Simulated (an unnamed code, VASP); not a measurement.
**Si: VASP beside the unnamed code**

```
Si
1.0
    -3.31800    3.31800    3.31800
     3.31800   -3.31800    3.31800
     3.31800    3.31800   -3.31800
Si
8
Direct
  0.20340 0.20340 0.20340
  0.50000 0.00000 0.29660
  0.29660 0.50000 0.00000
  0.00000 0.29660 0.50000
  0.79660 0.79660 0.79660
  0.50000 0.00000 0.70340
  0.70340 0.50000 0.00000
  0.00000 0.70340 0.50000
```

Alike in both runs: functional PBE; k mesh 8 × 8 × 8; occupations gaussian, width 0.1 eV; no spin polarisation.

The unnamed code relaxed the structure, and its values are those at the end. VASP's run is a single point on that final structure, the one shown.

|  | VASP | unnamed code |
| --- | --- | --- |
| version | VASP 6.6.1 | unnamed code |
| potentials or method | VASP PAW PBE potentials, release 64 (Si) | scalar-relativistic, plane waves, PAW |
| plane-wave cutoff (eV) | 520 | 420 |
| valence electrons in the cell | 32 | 32 |

```tsv
	VASP	unnamed code	unnamed code less VASP
gap on the k mesh at the Fermi level (eV)	none	none	-
pressure (GPa)	0.8	0.9	+0.08
```

A gap of «none» marks a metal or a gap that the smearing closes. The unnamed code's warnings: stress scf threshold loose.

Run times:

- unnamed code: 21 s of wall time on 2 threads of an Intel Xeon at 2.7 GHz, started by `dft run input.yaml --threads 2 --pin off --max-ram 5120MiB --backend cpu --events-out ev --progress --plain --runs-dir out`.

Each time is that of a single run on a host shared with other jobs, which can slow it. The unnamed code's time covers its whole relaxation, of 4 steps. The unnamed code was a development build. These times show the scale of the cost.
